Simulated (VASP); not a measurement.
# TiCo2 (P6mm) in VASP: relaxation of cell and atoms with PBE

Aim: the relaxation of cell and atoms of TiCo2 with PBE.

All numbers are computed with VASP 6.6.1; they aren't measurements. Logs are shortened: lines on timing, memory, paths and dates and some standing lists are left out, and cuts for length are marked.

## (1) The cell of the first run

Symmetry: P6mm, No. 183, hexagonal system. The conventional cell has a = 3.423 Å, b = 3.423 Å, c = 3.589 Å, α = 90.00°, β = 90.00°, γ = 120.00°. Ti (site symmetry 6mm) has 12 Co at 2.51 to 2.84 Å and 8 Ti at 3.42 to 3.59 Å within 3.6 Å. Co (site symmetry 3m) has 3 Co at 1.98 Å and 3 Ti at 2.51 Å within 2.6 Å.

The cell was built from a structure type or drawn by symmetry, and may not be a known phase.

## (2) Relaxation of cell and atoms, PBE, collinear spin, antiferromagnetic start

File INCAR:

```
PREC = Accurate
ENCUT = 600
EDIFF = 1E-6
ISMEAR = 0
SIGMA = 0.1
LREAL = False
LASPH = True
NELM = 150
ALGO = Fast
ISIF = 3
LWAVE = False
LCHARG = False
ISPIN = 2
MAGMOM = 0 3 -3
LORBIT = 11
LMAXMIX = 4
GGA = PE
IBRION = 2
NSW = 90
EDIFFG = -0.04
```

File KPOINTS:

```
Automatic mesh
0
Gamma
  6 6 6
```

File POSCAR:

```
TiCo2
1.0
    3.4225618100      0.0000000000      0.0000000000
   -1.7112809000      2.9640254700      0.0000000000
    0.0000000000      0.0000000000      3.5887380700
Ti Co
1 2
Direct
    0.0000000000      0.0000000000      0.2338970800
    0.3333333300      0.6666666700      0.8035936600
    0.6666666700      0.3333333300      0.8035936600
```

Potentials or basis: VASP PAW PBE potentials, release 64 (Ti_sv, Co).

Launch:

```console
> cat potpaw_PBE.64/Ti_sv/POTCAR potpaw_PBE.64/Co/POTCAR > POTCAR
> mpirun -np 1 vasp_std > vasp.out
```

OUTCAR:

```text
PREC = Accurate
   ENCUT = 600
   EDIFF = 1E-6
   ISMEAR = 0
   LREAL = False
   LASPH = True
   NELM = 150
   ISIF = 3
   ISPIN = 2
   LORBIT = 11
   GGA = PE
   IBRION = 2
   NSW = 90
   EDIFFG = -0.04

 ion  position               nearest neighbor table
   1  0.000  0.000  0.234-   2 2.51   3 2.51   2 2.51   3 2.51   3 2.51   2 2.51   2 2.84   3 2.84
                             2 2.84   3 2.84   2 2.84   3 2.84
   2  0.333  0.667  0.804-   3 1.98   3 1.98   3 1.98   1 2.51   1 2.51   1 2.51   1 2.84   1 2.84
                             1 2.84
   3  0.667  0.333  0.804-   2 1.98   2 1.98   2 1.98   1 2.51   1 2.51   1 2.51   1 2.84   1 2.84
                             1 2.84

  LATTYP: Found a hexagonal cell.
 ALAT       =     3.4225618100
 C/A-ratio  =     1.0485531801

  Lattice vectors:

 A1 = (   3.4225618100,   0.0000000000,   0.0000000000)
 A2 = (  -1.7112809000,   2.9640254700,   0.0000000000)
 A3 = (   0.0000000000,   0.0000000000,   3.5887380700)

Analysis of symmetry for initial positions (statically):
=====================================================================
 Subroutine PRICEL returns:
 Original cell was already a primitive cell.

 Routine SETGRP: Setting up the symmetry group for a
 hexagonal supercell.

 Subroutine GETGRP returns: Found 12 space group operations
 (whereof 12 operations were pure point group operations)
 out of a pool of 24 trial point group operations.

The static configuration has the point symmetry C_6v.

Analysis of symmetry for dynamics (positions and initial velocities):
=====================================================================
 Subroutine PRICEL returns:
 Original cell was already a primitive cell.

 Routine SETGRP: Setting up the symmetry group for a
 hexagonal supercell.

 Subroutine GETGRP returns: Found 12 space group operations
 (whereof 12 operations were pure point group operations)
 out of a pool of 24 trial point group operations.

The dynamic configuration has the point symmetry C_6v.

Analysis of structural, dynamic, and magnetic symmetry:
=====================================================================
 Subroutine PRICEL returns:
 Original cell was already a primitive cell.

 Routine SETGRP: Setting up the symmetry group for a
 hexagonal supercell.

 Subroutine GETGRP returns: Found 12 space group operations
[... 151 lines left out ...]

 Free energy of the ion-electron system (eV)
  ---------------------------------------------------
  ext. energy  EPLUGINS =         0.00000000
  ---------------------------------------------------
  free energy    TOTEN  =       -20.65642996 eV

  energy without entropy =      -20.64262496  energy(sigma->0) =      -20.64952746

------------------------ aborting loop because EDIFF is reached ----------------------------------------

  FORCE on cell =-STRESS in cart. coord.  units (eV):
  Direction    XX          YY          ZZ          XY          YZ          ZX
  --------------------------------------------------------------------------------------
  -------------------------------------------------------------------------------------
  Total       11.7359072     11.7359072      0.4159261      0.0000000      0.0000000      0.0000000
  in kB      516.4785114    516.4785102     18.3042430      0.0000009      0.0000000      0.0000000
  external PRESSURE =     350.4204215 kB  Pullay stress =       0.0000000 kB
[... 96 lines left out ...]
  FREE ENERGIE OF THE ION-ELECTRON SYSTEM (eV)
  ---------------------------------------------------
  free  energy   TOTEN  =       -21.3334109132 eV

  energy  without entropy=      -21.3098452237  energy(sigma->0) =      -21.32162807

 E-fermi :  10.3619     XC(G=0): -12.9480

 val. band max:       10.3568190823   @ k =   0.3333   0.3333   0.0000
 cond. band min:      10.3676315197   @ k =   0.3333   0.0000   0.5000
 fundamental gap:      0.0108124373
 Fermi energy:        10.3618665362

 spin component 1

 k-point     1 :       0.0000    0.0000    0.0000
  band No.  band energies     occupation
      1     -46.6664      1.00000
      2     -22.8944      1.00000
      3     -22.8944      1.00000
      4     -22.7317      1.00000
      5       2.2670      1.00000
      6       6.4915      1.00000
[... 1049 lines left out ...]
     18      11.8370      0.00000
     19      11.8634      0.00000

 [... further k-points ...]

[... ionic steps 4 to 8 ...]

--------------------------------------- Ionic step        9  -------------------------------------------

 number of electron      29.9999999 magnetization      -0.0000000

 number of electron      29.9999999 magnetization       0.0000000
[... 75 lines left out ...]
 number of electron      29.9999996 magnetization      -0.0000000

 number of electron      29.9999996 magnetization       0.0000000

 Free energy of the ion-electron system (eV)
  ---------------------------------------------------
  ext. energy  EPLUGINS =         0.00000000
  ---------------------------------------------------
  free energy    TOTEN  =       -22.14202193 eV

  energy without entropy =      -22.11923873  energy(sigma->0) =      -22.13063033

 E-fermi :   9.8972     XC(G=0): -12.8065

 val. band max:        9.8760828928   @ k =   0.3333   0.1667   0.0000
 cond. band min:       9.9352089555   @ k =   0.3333   0.3333   0.0000
 fundamental gap:      0.0591260627
 Fermi energy:         9.8971661769

 spin component 1

 k-point     1 :       0.0000    0.0000    0.0000
  band No.  band energies     occupation
      1     -47.1079      1.00000
      2     -23.3247      1.00000
      3     -23.3247      1.00000
      4     -23.1093      1.00000
      5       2.0040      1.00000
      6       6.3714      1.00000
[... 1049 lines left out ...]
     18      11.4597      0.00000
     19      11.6235      0.00000

 [... further k-points ...]
[... 5 lines left out ...]
  --------------------------------------------------------------------------------------
  -------------------------------------------------------------------------------------
  Total        0.0073574      0.0073574     -0.1087048      0.0000000      0.0000000      0.0000000
  in kB        0.3156125      0.3156125     -4.6631156      0.0000000      0.0000000      0.0000000
  external PRESSURE =      -1.3439636 kB  Pullay stress =       0.0000000 kB
[... 18 lines left out ...]
  FREE ENERGIE OF THE ION-ELECTRON SYSTEM (eV)
  ---------------------------------------------------
  free  energy   TOTEN  =       -22.1420219297 eV

  energy  without entropy=      -22.1192387271  energy(sigma->0) =      -22.13063033

 reached required accuracy - stopping structural energy minimisation

 total charge

# of ion       s       p       d       tot
------------------------------------------
    1        2.238   6.167   1.871  10.277
    2        0.537   0.483   7.357   8.377
    3        0.537   0.483   7.357   8.377
--------------------------------------------------
tot          3.312   7.133  16.585  27.031

 magnetization (x)

# of ion       s       p       d       tot
------------------------------------------
    1        0.000   0.000   0.000   0.000
    2        0.000   0.000  -0.000  -0.000
    3       -0.000  -0.000   0.000   0.000
--------------------------------------------------
tot          0.000   0.000   0.000   0.000
```

OSZICAR:

```text
N       E                     dE             d eps       ncg     rms          rms(c)
DAV:   1     0.251885144328E+03    0.25189E+03   -0.15950E+04  2128   0.233E+03
DAV:   2     0.126762200807E+00   -0.25176E+03   -0.24507E+03  2128   0.468E+02
DAV:   3    -0.208822007805E+02   -0.21009E+02   -0.20471E+02  3381   0.142E+02
[... 638 lines left out ...]
RMM: 126    -0.220324587613E+02    0.13725E-03   -0.25640E-04   772   0.102E-01    0.268E-02
RMM: 127    -0.220325304345E+02   -0.71673E-04   -0.23753E-03  1466   0.108E-01    0.288E-02
RMM: 128    -0.220323906372E+02    0.13980E-03   -0.23422E-04  1373   0.104E-01    0.295E-02
RMM: 129    -0.220324607270E+02   -0.70090E-04   -0.23562E-03   918   0.103E-01    0.305E-02
RMM: 130    -0.220323176857E+02    0.14304E-03   -0.20595E-04   820   0.102E-01    0.303E-02
RMM: 131    -0.220323847254E+02   -0.67040E-04   -0.23313E-03
```

Wall time 44 min (1 thread of Intel Xeon Platinum 8488C (Sapphire Rapids), shared host); peak memory 0.25 GiB.

What came out:

```
Free energy                                           : -22.1420 eV
Relaxed volume                                        : 12.45 Å³/atom
Relaxed cell                                          : a = 3.945 Å, b = 3.945 Å, c = 2.771 Å, α = 90.00°, β = 90.00°, γ = 120.00°
Space group after relaxing (to 0.1 Å)                 : P6/mmm (No. 191)
Energy gained by relaxing                             : 495.2 meV/atom
Ionic steps                                           : 11
Pressure after relaxing                               : -0.1 GPa
Largest force after relaxing                          : 0.020 eV/Å
Band gap on the k mesh                                : zero (filled and empty bands overlap)
Net moment                                            : 0.00 μB per cell
Valence electrons inside the program's atomic spheres : Ti 10.28; Co 8.38
```

Forces on the atoms (eV/Å):
```
Ti   0.000  0.000 -0.020
Co   0.000  0.000  0.010
Co   0.000  0.000  0.010
```

Step by step:
```tsv
step	energy change (eV)	largest force (eV/Å)	pressure (GPa)	volume (Å³)
1	0.0000	1.9487	35.04	36.41
2	0.1973	0.0406	-27.95	51.79
3	-0.6770	0.4967	-4.23	42.70
4	-0.8840	0.4732	-7.13	43.02
5	-0.8860	0.5054	-6.61	42.83
6	-1.1069	0.4773	-3.24	41.01
7	-1.3746	0.0123	13.70	35.04
8	-1.3981	0.1613	8.49	36.31
9	-1.4702	0.0667	-2.27	37.64
10	-1.4716	0.0333	-0.57	37.37
11	-1.4856	0.0201	-0.13	37.35
```

Final structure:
```yaml
crystal:
  lattice:
    - [3.94484, 0.00000, 0.00000]
    - [-1.97242, 3.41633, 0.00000]
    - [0.00000, 0.00000, 2.77136]
  atoms:
    - { symbol: Ti, position: [0.00000, 0.00000, 0.28183] }
    - { symbol: Co, position: [0.33333, 0.66667, 0.77963] }
    - { symbol: Co, position: [0.66667, 0.33333, 0.77963] }
```

Levels at points of the mesh, in eV from the Fermi level:
Spin up:
| k point | band 13 | band 14 | band 15 | band 16 | band 17 | band 18 |
| --- | --- | --- | --- | --- | --- | --- |
| (0.00, 0.00, 0.00) | -1.34 | -0.58 | -0.58 | -0.11 | -0.11 | 0.12 |
| (0.50, 0.00, 0.00) | -1.06 | -0.69 | -0.05 | 0.24 | 0.34 | 1.46 |
| (0.00, 0.00, 0.50) | -0.85 | -0.85 | 0.46 | 1.17 | 1.94 | 1.94 |
| (0.50, 0.00, 0.50) | -0.71 | -0.34 | -0.15 | 0.27 | 0.46 | 1.63 |
Spin down:
```csv
k point,band 12,band 13,band 14,band 15,band 16,band 17,band 18,band 19
"(0.00, 0.00, 0.00)",-1.34,-1.34,-0.58,-0.58,-0.11,-0.11,0.12,2.66
"(0.50, 0.00, 0.00)",-1.22,-1.06,-0.69,-0.05,0.24,0.34,1.46,2.17
"(0.00, 0.00, 0.50)",-1.80,-0.85,-0.85,0.46,1.17,1.94,1.94,2.53
"(0.50, 0.00, 0.50)",-0.97,-0.71,-0.34,-0.15,0.27,0.46,1.63,1.85
```

Caveat: a cell axis changed by over 15 % at a fixed basis, so the end point is rough.
